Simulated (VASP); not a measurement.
A run of VASP 6.6.1 is set up as follows.

The input INCAR:

```
SYSTEM = BiB2Sb
  PREC = Accurate
  ENCUT = 500
  EDIFF = 1E-6
  ISMEAR = 0
  SIGMA = 0.01
  LREAL = .False.
  LASPH = .True.
  NELM = 120
  ALGO = Normal
  ISIF = 2
  LWAVE = .False.
  LCHARG = .True.
  GGA = PE
  LELF = .True.
  LVHAR = .True.
  NBANDS = 21
  GGA_COMPAT = .False.
```

Contents of KPOINTS:

```
Automatic mesh
0
Gamma
  6 6 6
  0 0 0
```

POSCAR

```
BiB2Sb
1.0
    1.9250094183      1.1114047059      6.2947356134
   -1.9250094183      1.1114047059      6.2947356134
    0.0000000000     -2.2228094117      6.2947356134
Sb Bi B
1 1 2
Direct
    0.0003260973      0.0003260973      0.0003260973
    0.4997200655      0.4997200655      0.4997200655
    0.6281426064      0.6281426064      0.6281426064
    0.1218112309      0.1218112309      0.1218112309
```

Potentials or basis: VASP PAW PBE potentials, release 64 (Sb, Bi_d, B).

The run is started by

```console
$ cat potpaw_PBE.64/Sb/POTCAR potpaw_PBE.64/Bi_d/POTCAR potpaw_PBE.64/B/POTCAR > POTCAR
$ mpirun -np 1 vasp_std > vasp.out
```

Q: Predict the pressure.

A: -2.2 GPa.

Q: What does it give for the largest force?

A: 0.035 eV/Å.

Q: Predict the band gap on the k mesh.

A: 0.52 eV (least direct gap 0.65 eV).

Stress tensor (GPa, compression positive):
```
-2.20  0.00  0.00
 0.00 -2.20  0.00
 0.00  0.00 -2.32
```

Caveat: spin-orbit coupling is left out, which moves the levels of the heavy elements. A k mesh can miss the band edges.

Run time: the PBE single point behind this (4 atoms in its input) took 2.4 min of wall time on one MPI rank of Intel Xeon 8481C. The host was shared with other jobs.
